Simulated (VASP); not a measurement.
Wanted: the native input for a VASP 6.6.1 run.

```yaml
Task: single point
Functional: PBE
Potentials_or_basis: VASP PAW PBE potentials, release 64 (Mg, Be, S)
Cutoff: 600 eV
k_mesh: 3 × 3 × 3
Occupations: gaussian, width 0.2 eV
Spin: no spin polarisation
Dipole_correction: no
Further_INCAR_settings: ALGO = Normal; EDIFF = 1e-06; NBANDS = 33
```

The structure of MgBeS3 lies in POSCAR:

```
MgBeS3
1.0
    3.2500149894      1.8763970276      5.0719964192
   -3.2500149894      1.8763970276      5.0719964192
    0.0000000000     -3.7527940594      5.0719964176
Mg Be S
2 2 6
Direct
    0.5000000000      0.5000000000      0.5000000000
    0.0000000000      0.0000000000      0.0000000000
    0.2500000000      0.2500000000      0.2500000000
    0.7500000000      0.7500000000      0.7500000000
    0.2500000000      0.9422169182      0.5577830818
    0.5577830818      0.2500000000      0.9422169182
    0.9422169182      0.5577830818      0.2500000000
    0.4422169182      0.7500000000      0.0577830818
    0.7500000000      0.0577830818      0.4422169182
    0.0577830818      0.4422169182      0.7500000000
```

One way to write it, as run:

INCAR

```
ALGO = Normal
EDIFF = 1E-6
ENCUT = 600
GGA = PE
GGA_COMPAT = F
ISIF = 2
ISMEAR = 0
LASPH = T
LCHARG = T
LELF = T
LREAL = F
LVHAR = T
LWAVE = F
NBANDS = 33
NELM = 120
PREC = Accurate
SIGMA = 0.2
```

KPOINTS

```
k-points
0
Gamma
  3 3 3
```

Potentials or basis: VASP PAW PBE potentials, release 64 (Mg, Be, S).

Command:

```sh
$ cat potpaw_PBE.64/Mg/POTCAR potpaw_PBE.64/Be/POTCAR potpaw_PBE.64/S/POTCAR > POTCAR
$ mpirun -np 1 vasp_std > vasp.out
```

Results of the run:

| Item | Value |
| --- | --- |
| Pressure | -0.2 GPa |
| Largest force | 0.046 eV/Å |
| Band gap on the k mesh | zero (bands 22 and 23 overlap by 0.72 eV) |

Caveat: the k points lie up to 0.40 Å⁻¹ apart, too coarse for converged energies and pressures of a metal; semilocal functionals underestimate gaps, and a narrow one can read as zero.

Wall time 54 s on 1 thread of Intel Xeon 8481C, with other jobs on the host, peak memory 0.36 GiB.
